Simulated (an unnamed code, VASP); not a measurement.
# InSb in VASP and in the unnamed code

```xyz
2
Lattice="3.7623 0.0000 0.0000 -1.8812 3.2583 0.0000 0.0000 0.0000 3.6718" Properties=species:S:1:pos:R:3 pbc="T T T"
In    1.8812    1.0861    1.8359
Sb    0.0000    0.0000    0.0000
```

Change from the starting cell: species swapped into the WC type (P-6m2, No. 187).

Alike in both runs: task relaxation of cell and atoms; functional PBE; k mesh 6 × 6 × 6; occupations gaussian, width 0.1 eV; no spin polarisation.

|  | VASP | unnamed code |
| --- | --- | --- |
| version | VASP 6.6.1 | unnamed code |
| potentials or method | VASP PAW PBE potentials, release 64 (In_d, Sb), cutoff 600 eV | scalar-relativistic, plane waves, PAW |
| valence electrons in the cell | 18 | 28 |

|  | VASP | unnamed code | unnamed code less VASP |
| --- | --- | --- | --- |
| gap on the k mesh at the Fermi level, each at its own relaxed structure (eV) | none | none | - |
| relaxed volume (Å³/atom) | 29.83 | 29.72 | -0.108 |
| relaxed cell length with the largest relative difference (Å) | 4.243 | 4.234 | -0.0087 |

A gap of «none» marks a metal or a gap that the smearing closes. VASP's potentials hold 18 valence electrons a cell and the unnamed code's 28, so a difference there can come from the potentials and not from the codes.

Neither program's run includes spin-orbit coupling. Noted on VASP's run: the volume moved by over 15 %.

Cost of the runs:

- unnamed code: 14 s of wall time on 1 thread of an Intel Xeon 6975P-C (Granite Rapids), started by `dft run input.yaml --threads 1 --pin off --max-ram 2560MiB --backend cpu --events-out ev --progress --plain --runs-dir out`.

Each time is that of a single run on a host shared with other jobs, which can slow it. The unnamed code's time covers its whole relaxation, of 10 steps. The unnamed code was a development build. These times show the scale of the cost.
